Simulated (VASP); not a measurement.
Here is a VASP 6.6.1 calculation.

The input INCAR:

```
SYSTEM = P
ALGO = Normal
DIPOL = 0.5 0.5 0.390
EDIFF = 1E-7
ENCUT = 520
GGA = PE
IDIPOL = 3
ISIF = 2
ISMEAR = 0
IVDW = 12
LASPH = .True.
LCHARG = .False.
LDIPOL = .True.
LREAL = .False.
LWAVE = .False.
NBANDS = 30
NELM = 100
PREC = Accurate
SIGMA = 0.05
```

File KPOINTS:

```
k-points
0
Gamma
  8 6 1
  0 0 0
```

File POSCAR:

```
P
1.0
    3.2961869629      0.0000000000      0.0000000000
    0.0000000000      4.4391557027      0.0000000000
    0.0000000000      0.0000000000     21.7461973615
P
8
Direct
    0.5000000000      0.9174951453      0.2069327306
    0.0000000000      0.5825048547      0.2069327306
    0.5000000000      0.0825048547      0.3045635322
    0.0000000000      0.4174951453      0.3045635322
    0.8750000000      0.4575048547      0.4751680723
    1.3750000000      0.7924951453      0.4751680723
    0.8750000000      1.2924951453      0.5727988740
    1.3750000000      0.9575048547      0.5727988740
```

Potentials or basis: VASP PAW PBE potentials, release 64 (P).

Command:

```console
$ cat potpaw_PBE.64/P/POTCAR > POTCAR
$ mpirun -np 1 vasp_std > vasp.out
```

(1) Estimate the largest force.

(2) Predict the band gap on the k mesh.

Results:

(1) 0.076 eV/Å.

(2) 0.45 eV.

Caveat: the cell differs from its parent crystal (layers slid over each other).

Time and hardware: the PBE+D3(BJ) single point behind this (8 atoms in its input) needed 4 min of wall time on one MPI rank of Intel Xeon 8481C. The host was shared with other jobs, which can slow a run.
